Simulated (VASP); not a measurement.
# ZrS2 in VASP: single point with PBE+D3(BJ)

Aim: the single point of ZrS2 with PBE+D3(BJ).

Everything below comes from runs of VASP 6.6.1. Logs are shortened: lines on timing, memory, paths and dates and some standing lists are left out, and cuts for length are marked.

## (1) The cell of the first run

The cell holds a slab with vacuum, 3 atoms: a = 3.610 Å, b = 3.610 Å, c = 22.500 Å, α = 90.00°, β = 90.00°, γ = 120.00°.

## (2) Single point, PBE+D3(BJ)

File INCAR:

```
PREC = Accurate
ENCUT = 400
EDIFF = 1E-6
ISMEAR = 0
SIGMA = 0.04
LREAL = F
LASPH = T
NELM = 120
ALGO = Normal
ISIF = 2
LWAVE = F
LCHARG = F
LDIPOL = T
IDIPOL = 3
DIPOL = 0.5 0.5 0.402
GGA = PE
IVDW = 12
NBANDS = 19
GGA_COMPAT = F
NELMDL = -8
```

File KPOINTS:

```
regular mesh
0
Gamma
  12 12 1
```

File POSCAR:

```
ZrS2
1.0
    3.6096708189      0.0000000000      0.0000000000
   -1.8048354095      3.1260666285      0.0000000000
    0.0000000000      0.0000000000     22.5000000000
S Zr
2 1
Direct
    0.3333333333      0.6666666667      0.3360724204
    0.6666666667      0.3333333333      0.4673789331
    0.0000000000      0.0000000000      0.4016748425
```

Potentials or basis: VASP PAW PBE potentials, release 64 (S, Zr_sv).

Launch:

```sh
cat potpaw_PBE.64/S/POTCAR potpaw_PBE.64/Zr_sv/POTCAR > POTCAR
mpirun -np 1 vasp_std > vasp.out
```

OUTCAR:

```text
PREC = Accurate
   ENCUT = 400
   EDIFF = 1E-6
   ISMEAR = 0
   LREAL = F
   LASPH = T
   NELM = 120
   ISIF = 2
   GGA = PE
   IVDW = 12
   NELMDL = -8
 IVDW          = 12

 ion  position               nearest neighbor table
   1  0.333  0.667  0.336-   3 2.55   3 2.55   3 2.55
   2  0.667  0.333  0.467-   3 2.56   3 2.56   3 2.56
   3  0.000  0.000  0.402-   1 2.55   1 2.55   1 2.55   2 2.56   2 2.56   2 2.56

  LATTYP: Found a hexagonal cell.
 ALAT       =     3.6096708189
 C/A-ratio  =     6.2332553656

  Lattice vectors:

 A1 = (   3.6096708189,   0.0000000000,   0.0000000000)
 A2 = (  -1.8048354095,   3.1260666285,   0.0000000000)
 A3 = (   0.0000000000,   0.0000000000,  22.5000000000)

Analysis of symmetry for initial positions (statically):
=====================================================================
 Subroutine PRICEL returns:
 Original cell was already a primitive cell.

 Routine SETGRP: Setting up the symmetry group for a
 hexagonal supercell.

 Subroutine GETGRP returns: Found  6 space group operations
 (whereof  6 operations were pure point group operations)
 out of a pool of 24 trial point group operations.

The static configuration has the point symmetry C_3v.

Analysis of symmetry for dynamics (positions and initial velocities):
=====================================================================
 Subroutine PRICEL returns:
 Original cell was already a primitive cell.

 Routine SETGRP: Setting up the symmetry group for a
 hexagonal supercell.

 Subroutine GETGRP returns: Found  6 space group operations
 (whereof  6 operations were pure point group operations)
 out of a pool of 24 trial point group operations.

The dynamic configuration has the point symmetry C_3v.

 Subroutine INISYM returns: Found  6 space group operations
 (whereof  6 operations are pure point group operations),
 and found     1 'primitive' translations

----------------------------------------------------------------------------------------

                                     Primitive cell

  volume of cell :     253.8916

  direct lattice vectors                    reciprocal lattice vectors
     3.609670819  0.000000000  0.000000000     0.277033572  0.159945407  0.000000000
[... 85 lines left out ...]
   NSW    =      0    number of steps for IOM
   IBRION =     -1    ionic relax: 0-MD 1-quasi-New 2-CG
   NFREE  =      0    steps in history (QN), initial steepest desc. (CG)
   ISIF   =      2    stress and relaxation
   ISYM   =      2    0-nonsym 1-usesym 2-fastsym
   POTIM  = 0.5000    time-step for ionic-motion
   TEBEG  =    0.0;   TEEND  =   0.0 temperature during run
   PSTRESS=    0.0 pullay stress
   NELECT =      24.0000    total number of electrons
   NUPDOWN=      -1.0000    fix difference up-down
   EMIN   =  10.00;   EMAX   =-10.00  energy-range for DOS
   EFERMI =   0.00;   METHOD = LEGACY
   ISMEAR =     0;   SIGMA  =   0.04  broadening in eV -4-tet -1-fermi 0-gaus
   EFERMI_NEDOS =   21; number of points for ismear=-14 and -15
   IALGO  =     38    algorithm
   IMIX   =      4    mixing-type and parameters
     AMIX     =   0.40;   BMIX     =  1.00
     AMIX_MAG =   1.60;   BMIX_MAG =  1.00
  volume/ion in A,a.u.               =      84.63       571.12
  Fermi-wavevector in a.u.,A,eV,Ry     =   0.745754  1.409271  7.566874  0.556150
  Thomas-Fermi vector in A             =   1.841415
   LORBIT       =      0    0 simple, 1 ext, 2 COOP (PROOUT), +10 PAW based schemes
   GGA     = PE    functional components
   LHFCALC =     F    Hartree Fock is set to
   AEXX    =    0.0000 exact exchange contribution
   IVDW    =    12    specifies the selected vdW correction
   LEPSILON=     F    determine dielectric tensor
   LRPA    =     F    only Hartree local field effects (RPA)
 non-spin polarized calculation
 Gauss-broadening in eV      SIGMA  =   0.04
  energy-cutoff  :      400.00
  volume of cell :      253.89
 maximum number of plane-waves:      4632
 NGX is ok and might be reduce to    24
   NGX = 11   NGY = 11   NGZ = 73

 dipolmoment           0.000000      0.000000     -0.000001 electrons x Angstroem

 number of electron      24.0000005 magnetization

 dipolmoment           0.000000      0.000000      0.000456 electrons x Angstroem

 Free energy of the ion-electron system (eV)
  ---------------------------------------------------
  ext. energy  EPLUGINS =         0.00000000
  ---------------------------------------------------
  free energy    TOTEN  =       -21.40444495 eV

  energy without entropy =      -21.40444495  energy(sigma->0) =      -21.40444495

 E-fermi :  -3.0523     XC(G=0):  -2.9893

 val. band max:       -3.3977078051   @ k =   0.0000   0.0000   0.0000
 cond. band min:      -2.4295487503   @ k =   0.5000   0.0000   0.0000
 fundamental gap:      0.9681590548
 Fermi energy:        -3.0522828119

 k-point     1 :       0.0000    0.0000    0.0000
  band No.  band energies     occupation
      1     -52.2443      2.00000
      2     -30.3226      2.00000
      3     -30.1512      2.00000
      4     -30.1512      2.00000
      5     -15.9393      2.00000
      6     -14.7969      2.00000
[... 395 lines left out ...]
      6     -14.7166      2.00000
[... 11 lines left out ...]
     18       5.1360      0.00000
     19       5.7110      0.00000

------------------------ aborting loop because EDIFF is reached ----------------------------------------

 vacuum level on the upper side and lower side of the slab       (xc-potential included)        -0.121        -0.126

 Edisp (eV)   -0.75175

 E8    (eV) :    -0.3410

  FORCE on cell =-STRESS in cart. coord.  units (eV):
  Direction    XX          YY          ZZ          XY          YZ          ZX
  --------------------------------------------------------------------------------------
  -------------------------------------------------------------------------------------
  Total       0.67688     0.67688    -0.03730    -0.00000     0.00000     0.00000
  in kB       4.27142     4.27142    -0.23539    -0.00000     0.00000     0.00000
  external pressure =        2.77 kB  Pullay stress =        0.00 kB

 VOLUME and BASIS-vectors are now :
 -----------------------------------------------------------------------------
  energy-cutoff  :      400.00
  volume of cell :      253.89
      direct lattice vectors                 reciprocal lattice vectors
     3.609670819  0.000000000  0.000000000     0.277033572  0.159945407  0.000000000
    -1.804835410  3.126066628  0.000000000     0.000000000  0.319890815  0.000000000
     0.000000000  0.000000000 22.500000000     0.000000000  0.000000000  0.044444444

 POSITION                                       TOTAL-FORCE (eV/Angst)
 -----------------------------------------------------------------------------------
     -0.00000      2.08404      7.56163        -0.000000     -0.000000     -0.012611
      1.80484      1.04202     10.51603        -0.000000      0.000000     -0.006752
      0.00000      0.00000      9.03768         0.000000     -0.000000      0.019364
 -----------------------------------------------------------------------------------
    total drift:                                0.000000     -0.000000     -0.000009

  FREE ENERGIE OF THE ION-ELECTRON SYSTEM (eV)
  ---------------------------------------------------
  free  energy   TOTEN  =       -22.1561955746 eV

  energy  without entropy=      -22.1561955746  energy(sigma->0) =      -22.15619557

 vacuum level on the upper side and lower side of the slab         2.779         2.772
```

OSZICAR:

```text
N       E                     dE             d eps       ncg     rms          rms(c)
DAV:   1     0.140167461238E+03    0.14017E+03   -0.96588E+03   922   0.790E+02
DAV:   2    -0.695586211239E+01   -0.14712E+03   -0.14452E+03  1009   0.202E+02
DAV:   3    -0.230727737951E+02   -0.16117E+02   -0.16065E+02  1272   0.581E+01
[... 16 lines left out ...]
DAV:  20    -0.214044075282E+02   -0.40124E-04   -0.14674E-06   855   0.405E-03    0.408E-03
DAV:  21    -0.214044341288E+02   -0.26601E-04   -0.92565E-07   800   0.307E-03    0.121E-03
DAV:  22    -0.214044408264E+02   -0.66976E-05   -0.17626E-07   785   0.123E-03    0.671E-04
DAV:  23    -0.214044441037E+02   -0.32773E-05   -0.97027E-08   658   0.919E-04    0.219E-04
DAV:  24    -0.214044449540E+02   -0.85035E-06   -0.20539E-08   659   0.437E-04
   1 F= -.22156196E+02 E0= -.22156196E+02  d E =-.128542E-35
```

stdout:

```text
POSCAR found type information on POSCAR S Zr
 POSCAR found :  2 types and       3 ions
 scaLAPACK will be used
 LDA part: xc-table for (Slater+PW92), standard interpolation
 POSCAR, INCAR and KPOINTS ok, starting setup
 FFT: planning ... GRIDC
 FFT: planning ... GRID_SOFT
 FFT: planning ... GRID
 WAVECAR not read
 entering main loop
```

It took 60 s on 1 thread of Intel Xeon Platinum 8488C (Sapphire Rapids), shared host; peak memory 0.31 GiB.

Results:

| Quantity | Value |
| --- | --- |
| Free energy | -22.1562 eV |
| Largest force | 0.019 eV/Å |
| Band gap on the k mesh | 0.97 eV (least direct gap 1.67 eV) |
| Dispersion energy per atom | -0.251 eV |

Forces on the atoms (eV/Å):
```
S    0.000  0.000 -0.013
S    0.000  0.000 -0.007
Zr   0.000  0.000  0.019
```

Levels at points of the mesh, in eV from the valence-band top:
| k point | band 10 | band 11 | band 12 | band 13 | band 14 | band 15 |
| --- | --- | --- | --- | --- | --- | --- |
| (0.00, 0.00, 0.00) | -1.01 | 0.00 | 0.00 | 1.67 | 1.67 | 2.45 |
| (0.50, 0.00, 0.00) | -2.43 | -1.28 | -0.92 | 0.97 | 3.52 | 3.90 |
